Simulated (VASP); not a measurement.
A run of VASP 6.6.1 is set up as follows.

The input INCAR:

```
PREC = Accurate
ENCUT = 520
EDIFF = 1E-6
ISMEAR = -1
SIGMA = 0.1
LREAL = False
LASPH = True
NELM = 80
ALGO = Normal
ISIF = 2
LWAVE = False
LCHARG = True
GGA = B5
ALDAX = 1.0
AGGAX = 1.0
AGGAC = 1.0
ALDAC = 0.0
LELF = True
LVHAR = True
NBANDS = 15
```

The input KPOINTS:

```
regular mesh
0
Gamma
  12 12 12
```

Contents of POSCAR:

```
Fe
1.0
    0.0000000000      2.4039699735      2.4039699735
    2.4039699735      0.0000000000      2.4039699735
    2.4039699735      2.4039699735      0.0000000000
Fe
2
Direct
    0.1250000000      0.1250000000      0.1250000000
    0.8750000000      0.8750000000      0.8750000000
```

Potentials or basis: VASP PAW PBE potentials, release 64 (Fe).

Command:

```sh
$ cat potpaw_PBE.64/Fe/POTCAR > POTCAR
$ mpirun -np 1 vasp_std > vasp.out
```

(1) What does it give for the band gap on the k mesh?

(2) What does it give for the pressure?

Answers

(1) zero (band 8 reaches 4.71 eV, above the bottom of band 9 at 3.99 eV).

(2) 12.3 GPa.

Caveat: the PAW data sets were made with another functional, which shifts forces and pressure a little; the run has no spin polarisation.

Run time: the BLYP single point behind this (2 atoms in its input) needed 71 s on one MPI rank of Intel Xeon Platinum 8259CL (Skylake/Cascade Lake). The host was shared with other jobs.
